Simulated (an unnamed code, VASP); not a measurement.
**Al2Ru: VASP beside the unnamed code**

INCAR

```
SYSTEM = Al2Ru
ALGO = Fast
EDIFF = 1E-6
ENCUT = 520
GGA = PS
ISIF = 2
ISMEAR = 0
LASPH = .TRUE.
LCHARG = .FALSE.
LREAL = .FALSE.
LWAVE = .FALSE.
NBANDS = 17
NELM = 100
PREC = Accurate
SIGMA = 0.15
```

File KPOINTS:

```
k-points
0
G
  22 22 22
  0 0 0
```

Contents of POSCAR:

```
Al2Ru
1.0
   -1.5840890652      1.5840890652      4.0852055116
    1.5840890652     -1.5840890652      4.0852055116
    1.5840890652      1.5840890652     -4.0852055116
Al Ru
2 1
Direct
    0.6590760825      0.6590760825      0.0000000000
    0.3409239175      0.3409239175      0.0000000000
    0.0000000000      0.0000000000      0.0000000000
```

Input for the unnamed code:

```yaml
crystal:
  lattice:
    - [-1.5840890652, 1.5840890652, 4.0852055116]
    - [1.5840890652, -1.5840890652, 4.0852055116]
    - [1.5840890652, 1.5840890652, -4.0852055116]
  atoms:
    - { symbol: Al, position: [0.6590760825, 0.6590760825, 0.0] }
    - { symbol: Al, position: [0.3409239175, 0.3409239175, 0.0] }
    - { symbol: Ru, position: [0.0, 0.0, 0.0] }
basis:
  ecutwfc: 420
kpoints:
  mp_grid: { grid: [22, 22, 22] }
hamiltonian:
  xc: pbesol
scf:
  occupations: { method: gaussian, width: 0.15 }
output:
  forces: true
  stress: true
  eigenvalues: true
```

Change from the starting cell: strain +0.015 along x and y, -0.030 along z, atoms carried along.

Alike in both runs: task single point; functional PBEsol; k mesh 22 × 22 × 22; occupations gaussian, width 0.15 eV; no spin polarisation.

|  | VASP | unnamed code |
| --- | --- | --- |
| version | VASP 6.6.1 | unnamed code |
| potentials or method | VASP PAW PBE potentials, release 64 (Al, Ru_pv) | scalar-relativistic, plane waves, PAW |
| plane-wave cutoff (eV) | 520 | 420 |
| valence electrons in the cell | 20 | 22 |

VASP gave:

* gap on the k mesh at the Fermi level (eV): none
* pressure (GPa): 0.8
* traceless stress, the component that is largest in VASP (GPa): 7.07
* rms of the force components (eV/Å): 0.190

Q: Which values does the unnamed code return?

A: gap on the k mesh at the Fermi level (eV): none; pressure (GPa): 0.7; traceless stress, the component that is largest in VASP (GPa): 7.03; rms of the force components (eV/Å): 0.189.

VASP's potentials were made for PBE, not for PBEsol. Atom by atom the forces differ by 0.001 eV/Å (rms over components). A gap of «none» marks a metal or a gap that the smearing closes. VASP's potentials hold 20 valence electrons a cell and the unnamed code's 22, so a difference there can come from the potentials and not from the codes.

Run times:

- unnamed code: 8.2 s of wall time on 2 threads of an Intel Xeon Platinum 8488C (Sapphire Rapids), started by `dft run input.yaml --threads 2 --pin off --max-ram 5120MiB --backend cpu --events-out ev --progress --plain --runs-dir out`.

Each time is that of a single run on a shared host, so it is rough. A run may also have computed things that aren't shown. The unnamed code was a development build. These times show the scale of the cost.
